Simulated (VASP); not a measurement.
# In2Se3 in VASP: single point with PBEsol+D4

Aim: the single point of In2Se3 with PBEsol+D4.

Everything below comes from runs of VASP 6.6.1. Logs are shortened: lines on timing, memory, paths and dates and some standing lists are left out, and cuts for length are marked.

**1. The cell of the first run**

The cell holds a sheet with vacuum, 5 atoms: a = 3.993 Å, b = 3.993 Å, c = 37.300 Å, α = 90.00°, β = 90.00°, γ = 120.00°.

**2. Single point, PBEsol+D4**

Contents of INCAR:

```
SYSTEM = In2Se3
ALGO = Normal
DIPOL = 0.5 0.5 0.278
EDIFF = 1E-6
ENCUT = 400
GGA = PS
GGA_COMPAT = .False.
IDIPOL = 3
ISIF = 2
ISMEAR = 0
IVDW = 13
LASPH = .True.
LCHARG = .False.
LDIPOL = .True.
LREAL = .False.
LWAVE = .False.
NBANDS = 30
NELM = 120
NELMDL = -8
PREC = Accurate
SIGMA = 0.03
```

Contents of KPOINTS:

```
k-points
0
Gamma
  12 12 1
  0 0 0
```

Contents of POSCAR:

```
In2Se3
1.0
    3.9932207248      0.0000000000      0.0000000000
   -1.9966103624      3.4582305906      0.0000000000
    0.0000000000      0.0000000000     37.2999999992
Se In
3 2
Direct
    0.3333333333      0.6666666667      0.1858883762
    0.6666666667      0.3333333333      0.2867879638
    0.3333333333      0.6666666667      0.3666663990
    0.6666666667      0.3333333333      0.2196210949
    0.0000000000      0.0000000000      0.3311165951
```

Potentials or basis: VASP PAW PBE potentials, release 64 (Se, In_d).

On the command line:

```sh
$ cat potpaw_PBE.64/Se/POTCAR potpaw_PBE.64/In_d/POTCAR > POTCAR
$ mpirun -np 1 vasp_std > vasp.out
```

OUTCAR:

```text
SYSTEM = In2Se3
   EDIFF = 1E-6
   ENCUT = 400
   GGA = PS
   ISIF = 2
   ISMEAR = 0
   IVDW = 13
   LASPH = .True.
   LREAL = .False.
   NELM = 120
   NELMDL = -8
   PREC = Accurate

 ion  position               nearest neighbor table
   1  0.333  0.667  0.186-   4 2.63   4 2.63   4 2.63
   2  0.667  0.333  0.287-   4 2.51   5 2.84   5 2.84   5 2.84
   3  0.333  0.667  0.367-   5 2.66   5 2.66   5 2.66
   4  0.667  0.333  0.220-   2 2.51   1 2.63   1 2.63   1 2.63
   5  0.000  0.000  0.331-   3 2.66   3 2.66   3 2.66   2 2.84   2 2.84   2 2.84

  LATTYP: Found a hexagonal cell.
 ALAT       =     3.9932207248
 C/A-ratio  =     9.3408310158

  Lattice vectors:

 A1 = (   3.9932207248,   0.0000000000,   0.0000000000)
 A2 = (  -1.9966103624,   3.4582305906,   0.0000000000)
 A3 = (   0.0000000000,   0.0000000000,  37.2999999992)

Analysis of symmetry for initial positions (statically):
=====================================================================
 Subroutine PRICEL returns:
 Original cell was already a primitive cell.

 Routine SETGRP: Setting up the symmetry group for a
 hexagonal supercell.

 Subroutine GETGRP returns: Found  6 space group operations
 (whereof  6 operations were pure point group operations)
 out of a pool of 24 trial point group operations.

The static configuration has the point symmetry C_3v.

Analysis of symmetry for dynamics (positions and initial velocities):
=====================================================================
 Subroutine PRICEL returns:
 Original cell was already a primitive cell.

 Routine SETGRP: Setting up the symmetry group for a
 hexagonal supercell.

 Subroutine GETGRP returns: Found  6 space group operations
 (whereof  6 operations were pure point group operations)
 out of a pool of 24 trial point group operations.

The dynamic configuration has the point symmetry C_3v.

 Subroutine INISYM returns: Found  6 space group operations
 (whereof  6 operations are pure point group operations),
 and found     1 'primitive' translations

----------------------------------------------------------------------------------------

                                     Primitive cell

  volume of cell :     515.0935

  direct lattice vectors                    reciprocal lattice vectors
     3.993220725  0.000000000  0.000000000     0.250424424  0.144582609  0.000000000
    -1.996610362  3.458230591  0.000000000     0.000000000  0.289165217  0.000000000
     0.000000000  0.000000000 37.299999999     0.000000000  0.000000000  0.026809651
[... 85 lines left out ...]
   LREAL  =      F    real-space projection
[... 7 lines left out ...]
   TEBEG  =    0.0;   TEEND  =   0.0 temperature during run
   PSTRESS=    0.0 pullay stress
   NELECT =      44.0000    total number of electrons
   NUPDOWN=      -1.0000    fix difference up-down
   EMIN   =  10.00;   EMAX   =-10.00  energy-range for DOS
   EFERMI =   0.00;   METHOD = LEGACY
   ISMEAR =     0;   SIGMA  =   0.03  broadening in eV -4-tet -1-fermi 0-gaus
   EFERMI_NEDOS =   21; number of points for ismear=-14 and -15
   IALGO  =     38    algorithm
   IMIX   =      4    mixing-type and parameters
     AMIX     =   0.40;   BMIX     =  1.00
     AMIX_MAG =   1.60;   BMIX_MAG =  1.00
  volume/ion in A,a.u.               =     103.02       695.20
  Fermi-wavevector in a.u.,A,eV,Ry     =   0.720992  1.362477  7.072706  0.519829
  Thomas-Fermi vector in A             =   1.810586
   LORBIT       =      0    0 simple, 1 ext, 2 COOP (PROOUT), +10 PAW based schemes
   GGA     = PS    functional components
   LHFCALC =     F    Hartree Fock is set to
   AEXX    =    0.0000 exact exchange contribution
   IVDW    =    13    specifies the selected vdW correction
   LEPSILON=     F    determine dielectric tensor
   LRPA    =     F    only Hartree local field effects (RPA)
 non-spin polarized calculation
 Gauss-broadening in eV      SIGMA  =   0.03
  energy-cutoff  :      400.00
  volume of cell :      515.09
 maximum number of plane-waves:      9445
 NGX is ok and might be reduce to    28
   NGX = 13   NGY = 13   NGZ =121

 number of electron      44.0000006 magnetization

 dipolmoment           0.000000      0.000000      0.096523 electrons x Angstroem

 Free energy of the ion-electron system (eV)
  ---------------------------------------------------
  ext. energy  EPLUGINS =         0.00000000
  ---------------------------------------------------
  free energy    TOTEN  =       -19.88150110 eV

  energy without entropy =      -19.88150110  energy(sigma->0) =      -19.88150110

 E-fermi :  -3.0826     XC(G=0):  -2.7213

 val. band max:       -3.2099349341   @ k =   0.1667  -0.0000   0.0000
 cond. band min:      -2.3793762054   @ k =   0.0000   0.0000   0.0000
 fundamental gap:      0.8305587287
 Fermi energy:        -3.0826466079

 k-point     1 :       0.0000    0.0000    0.0000
  band No.  band energies     occupation
      1     -18.0297      2.00000
      2     -17.8572      2.00000
      3     -17.8572      2.00000
      4     -17.7344      2.00000
      5     -17.7344      2.00000
      6     -16.9795      2.00000
[... 616 lines left out ...]
     29       4.1735      0.00000
     30       4.4024      0.00000

------------------------ aborting loop because EDIFF is reached ----------------------------------------

 vacuum level on the upper side and lower side of the slab       (xc-potential included)         0.617        -0.628

  DFT-D4 for vdW energy calculation

  Edisp (eV):   -0.78340

  FORCE on cell =-STRESS in cart. coord.  units (eV):
  Direction    XX          YY          ZZ          XY          YZ          ZX
  --------------------------------------------------------------------------------------
  -------------------------------------------------------------------------------------
  Total       0.03809     0.03809     0.04346     0.00000     0.00000     0.00000
  in kB       0.11849     0.11849     0.13519     0.00000     0.00000     0.00000
  external pressure =        0.12 kB  Pullay stress =        0.00 kB

 VOLUME and BASIS-vectors are now :
 -----------------------------------------------------------------------------
  energy-cutoff  :      400.00
  volume of cell :      515.09
      direct lattice vectors                 reciprocal lattice vectors
     3.993220725  0.000000000  0.000000000     0.250424424  0.144582609  0.000000000
    -1.996610362  3.458230591  0.000000000     0.000000000  0.289165217  0.000000000
     0.000000000  0.000000000 37.299999999     0.000000000  0.000000000  0.026809651

 POSITION                                       TOTAL-FORCE (eV/Angst)
 -----------------------------------------------------------------------------------
     -0.00000      2.30549      6.93364         0.000000     -0.000000     -0.020478
      1.99661      1.15274     10.69719         0.000000     -0.000000     -0.003006
     -0.00000      2.30549     13.67666         0.000000     -0.000000      0.011680
      1.99661      1.15274      8.19187        -0.000000      0.000000      0.008544
      0.00000      0.00000     12.35065        -0.000000      0.000000      0.003260
 -----------------------------------------------------------------------------------
    total drift:                               -0.000001     -0.000000      0.001244

  FREE ENERGIE OF THE ION-ELECTRON SYSTEM (eV)
  ---------------------------------------------------
  free  energy   TOTEN  =       -20.6649015271 eV

  energy  without entropy=      -20.6649015271  energy(sigma->0) =      -20.66490153

 vacuum level on the upper side and lower side of the slab         3.096         1.830
```

stdout:

```text
POSCAR found type information on POSCAR SeIn
 POSCAR found :  2 types and       5 ions
 scaLAPACK will be used
 -----------------------------------------------------------------------------
|                                                                             |
|                                                                             |
|     You enforced a specific xc type in the INCAR file but a different       |
|     I HOPE YOU KNOW WHAT YOU ARE DOING!                                     |
|                                                                             |
 -----------------------------------------------------------------------------

 LDA part: xc-table for (Slater+PW92), standard interpolation
 POSCAR, INCAR and KPOINTS ok, starting setup
 FFT: planning ... GRIDC
 FFT: planning ... GRID_SOFT
 FFT: planning ... GRID
 WAVECAR not read
 entering main loop
```

It took 13 min on 1 thread of Intel Xeon 8259CL, shared host; peak memory 0.55 GiB.

What came out:

| Property | Result |
| --- | --- |
| Free energy | -20.6649 eV |
| Largest force | 0.020 eV/Å |
| Band gap on the k mesh | 0.83 eV (least direct gap 0.90 eV) |
| Dispersion energy per atom | -0.157 eV |

Forces on the atoms (eV/Å):
```
Se   0.000  0.000 -0.020
Se   0.000  0.000 -0.003
Se   0.000  0.000  0.012
In   0.000  0.000  0.009
In   0.000  0.000  0.003
```

Levels at points of the mesh, in eV from the valence-band top:
| k point | band 18 | band 19 | band 20 | band 21 | band 22 | band 23 | band 24 | band 25 | band 26 | band 27 |
| --- | --- | --- | --- | --- | --- | --- | --- | --- | --- | --- |
| (0.00, 0.00, 0.00) | -1.15 | -0.42 | -0.42 | -0.07 | -0.07 | 0.83 | 2.10 | 3.50 | 4.63 | 4.84 |
| (0.50, 0.00, 0.00) | -2.50 | -2.12 | -1.84 | -0.81 | -0.20 | 1.49 | 1.88 | 2.75 | 4.56 | 5.47 |

Caveat: the PAW data sets were made with another functional, which shifts forces and pressure a little; spin-orbit coupling is left out, which moves the levels of the heavy elements.
